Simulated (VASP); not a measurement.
TiGe8Mo3, 12 atoms in the cell. Symmetry: Pmmm, No. 47, orthorhombic system. The conventional cell has a = 3.335 Å, b = 6.696 Å, c = 8.367 Å, α = 90.00°, β = 90.00°, γ = 90.00°. Within 3.6 Å of Ti (site symmetry mmm) lie 10 Ge at 2.74 to 2.84 Å and 2 Ti at 3.34 Å and 2 Mo at 3.35 Å. Ge (site symmetry m) has 3 Mo at 2.72 to 2.82 Å and 9 Ge at 2.72 to 3.38 Å and 2 Ti at 2.74 Å within 3.6 Å. Ge (site symmetry mm2) has 5 Mo at 2.72 to 2.83 Å and 9 Ge at 2.72 to 3.35 Å within 3.6 Å. Within 3.5 Å of Ge (site symmetry mm2) lie 9 Ge at 2.68 to 3.35 Å and 4 Mo at 2.73 Å and 1 Ti at 2.84 Å. Within 3.6 Å of Mo (site symmetry m2m) lie 10 Ge at 2.72 to 2.82 Å and 4 Mo at 3.32 to 3.38 Å. Mo (site symmetry mmm) has 10 Ge at 2.72 to 2.83 Å and 2 Mo at 3.34 Å and 2 Ti at 3.35 Å within 3.6 Å. 

| Quantity | Value |
| --- | --- |
| Program | VASP 6.6.1 |
| Task | relaxation of cell and atoms |
| Functional | PBE |
| Potentials or basis | VASP PAW PBE potentials, release 64 (Ti_sv, Ge_d, Mo_sv) |
| Cutoff | 600 eV |
| k mesh | 12 × 6 × 6 |
| Occupations | gaussian, width 0.1 eV |
| Spin | no spin polarisation |
| Dipole correction | no |
| Further INCAR settings | ALGO = Normal; EDIFF = 1e-06; IBRION = 2; EDIFFG = -0.01; NSW = 100; ISIF = 3 |

Potentials or basis: VASP PAW PBE potentials, release 64 (Ti_sv, Ge_d, Mo_sv).

Command:

```sh
$ cat potpaw_PBE.64/Ti_sv/POTCAR potpaw_PBE.64/Ge_d/POTCAR potpaw_PBE.64/Mo_sv/POTCAR > POTCAR
$ mpirun -np 4 vasp_std > vasp.out
```

Hardware: 4 MPI ranks on Intel(R) Xeon(R) Platinum 8375C CPU @ 2.90GHz (Ice Lake) (shared host).

**Question.** How long does it take, and how much memory?

**Answer.** Run time: 29 min on 4 MPI ranks on Intel(R) Xeon(R) Platinum 8375C CPU @ 2.90GHz (Ice Lake) (shared host), peak memory 1.7 GiB a rank. Counts: scf iterations 36, k points 112, ion steps 3.
